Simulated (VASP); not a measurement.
Wanted: the native input for a VASP 6.6.1 run.

```
Task                   : single point
Functional             : PBE
Potentials or basis    : VASP PAW PBE potentials, release 64 (Fe)
Cutoff                 : 520 eV
k mesh                 : 38 × 38 × 38
Occupations            : fermi-dirac, width 0.0612256 eV
Spin                   : no spin polarisation
Dipole correction      : no
Further INCAR settings : ALGO = Normal; EDIFF = 1e-06; NBANDS = 15
```

The structure of Fe lies in POSCAR:

```
Fe
1.0
    0.0000000000      2.4037715699      2.4037715699
    2.4037715699      0.0000000000      2.4037715699
    2.4037715699      2.4037715699      0.0000000000
Fe
2
Direct
    0.0000000000      0.0000000000      0.0000000000
    0.2500000000      0.2500000000      0.2500000000
```

This isn't the form of Fe at room conditions, which is bcc.

These files were run (other wordings do the same):

INCAR

```
SYSTEM = Fe
  PREC = Accurate
  ENCUT = 520
  EDIFF = 1E-6
  ISMEAR = -1
  SIGMA = 0.06122561905347299
  LREAL = .FALSE.
  LASPH = .TRUE.
  NELM = 60
  ALGO = Normal
  ISIF = 2
  LWAVE = .FALSE.
  LCHARG = .TRUE.
  GGA = PE
  LELF = .TRUE.
  LVHAR = .TRUE.
  NBANDS = 15
```

KPOINTS

```
Automatic mesh
0
G
  38 38 38
  0 0 0
```

Potentials or basis: VASP PAW PBE potentials, release 64 (Fe).

Command:

```bash
$ cat potpaw_PBE.64/Fe/POTCAR > POTCAR
$ mpirun -np 1 vasp_std > vasp.out
```

Results of the run:

* Pressure: 5.1 GPa
* Band gap on the k mesh: zero (bands 8 and 9 overlap by 0.81 eV)

Caveat: the cell stands under pressure; the run has no spin polarisation.

Wall time 3.9 min on 1 thread of Intel(R) Xeon(R) 6975P-C (Granite Rapids) (shared host), peak memory 0.59 GiB.
